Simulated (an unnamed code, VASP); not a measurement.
# CoO in VASP and in the unnamed code

File INCAR:

```
SYSTEM = CoO
PREC = Accurate
ENCUT = 520
EDIFF = 1E-6
ISMEAR = 0
SIGMA = 0.1
LREAL = .False.
LASPH = .True.
NELM = 150
ALGO = Normal
ISIF = 2
LWAVE = .False.
LCHARG = .False.
MAGMOM = 1.732 1.732 -1.732 0 0 0
LORBIT = 11
LSORBIT = .True.
GGA_COMPAT = .False.
LORBMOM = .True.
LMAXMIX = 4
GGA = PS
NBANDS = 27
```

Contents of KPOINTS:

```
Automatic mesh
0
Gamma
  16 16 16
  0 0 0
```

POSCAR

```
CoO
1.0
    0.0000000000      2.1744804960      2.1744804960
    2.1744804960      0.0000000000      2.1744804960
    2.1744804960      2.1744804960      0.0000000000
Co O
1 1
Direct
    0.0000000000      0.0000000000      0.0000000000
    0.2500000000      0.2500000000      0.2500000000
```

Input for the unnamed code:

```yaml
crystal:
  lattice:
    - [0.0, 2.174480496, 2.174480496]
    - [2.174480496, 0.0, 2.174480496]
    - [2.174480496, 2.174480496, 0.0]
  atoms:
    - { symbol: Co, position: [0.0, 0.0, 0.0], spin: 3.0, spin_axis: [0.57735027, 0.57735027, -0.57735027] }
    - { symbol: O, position: [0.25, 0.25, 0.25] }
basis:
  ecutwfc: 420
kpoints:
  mp_grid: { grid: [16, 16, 16] }
hamiltonian:
  xc: pbesol
scf:
  occupations: { method: gaussian, width: 0.1 }
  convergence: { dr2_threshold: 1.0e-10 }
output:
  forces: true
  stress: true
  eigenvalues: true
  populations: true
magnetization:
  noncollinear: true
  spin_orbit: true
```

Alike in both runs: task single point; functional PBEsol; k mesh 16 × 16 × 16; occupations gaussian, width 0.1 eV; non-collinear spin, spin-orbit coupling.

|  | VASP | unnamed code |
| --- | --- | --- |
| version | VASP 6.6.1 | unnamed code |
| potentials or method | VASP PAW PBE potentials, release 64 (Co, O) | plane waves, PAW |
| plane-wave cutoff (eV) | 520 | 420 |
| valence electrons in the cell | 15 | 23 |

```csv
,VASP,unnamed code,unnamed code less VASP
pressure (GPa),0.0,0.1,+0.08
net moment per atom (μB),0.91,0.91,+0.003
```

VASP's potentials were made for PBE, not for PBEsol. The functional is the same, so the differences come from potentials, cutoffs and numerics. VASP's potentials hold 15 valence electrons a cell and the unnamed code's 23, so a difference there can come from the potentials and not from the codes.

Time and hardware:

- unnamed code: 164 s of wall time on 1 thread of an Intel Xeon Platinum 8488C (Sapphire Rapids), started by `dft run input.yaml --threads 1 --pin off --max-ram 2560MiB --backend cpu --events-out ev --progress --plain --runs-dir out`.

Each time is that of a single run on a shared host, so it is rough. A time includes anything else that the run computed. The unnamed code was a development build. These times show the scale of the cost.
